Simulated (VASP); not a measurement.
The system is Os.

```
CELL_PARAMETERS angstrom
-1.51829 1.51829 1.51829
1.51829 -1.51829 1.51829
1.51829 1.51829 -1.51829
ATOMIC_POSITIONS crystal
Os 0.00000 0.00000 0.00000
```

This isn't the form of Os at room conditions, which is hcp.

- Program: VASP 6.6.1
- Task: relaxation of cell and atoms
- Functional: LDA
- Potentials or basis: VASP PAW LDA potentials, release 64 (Os)
- Cutoff: 600 eV
- k mesh: 16 × 16 × 16
- Occupations: gaussian, width 0.1 eV
- Spin: no spin polarisation

At the start: pressure 5.6 GPa; volume 14.00 Å³/atom.

Question: Where does the relaxation end?

Answer: Over 4 steps the energy falls by 3.3 meV/atom and the volume is 14.19 Å³/atom (+1.4 %); space group Im-3m (No. 229, to 0.1 Å) before and after.

The path:
```csv
step,energy change (eV),largest force (eV/Å),pressure (GPa),volume (Å³)
1,0.0000,0.0000,5.63,14.00
2,0.0519,0.0000,-20.12,15.02
3,-0.0033,0.0000,-0.15,14.19
4,-0.0033,0.0000,0.00,14.19
```

Final structure:
```xyz
1
Lattice="-1.5251 1.5251 1.5251 1.5251 -1.5251 1.5251 1.5251 1.5251 -1.5251" Properties=species:S:1:pos:R:3 pbc="T T T"
Os    0.0000    0.0000    0.0000
```

Cost: the LDA cell relaxation behind this needed 35 s of wall time on one MPI rank of Intel Xeon 8481C. The command was `mpirun -np 1 vasp_std > vasp.out`. The host was shared with other jobs, which can slow a run.
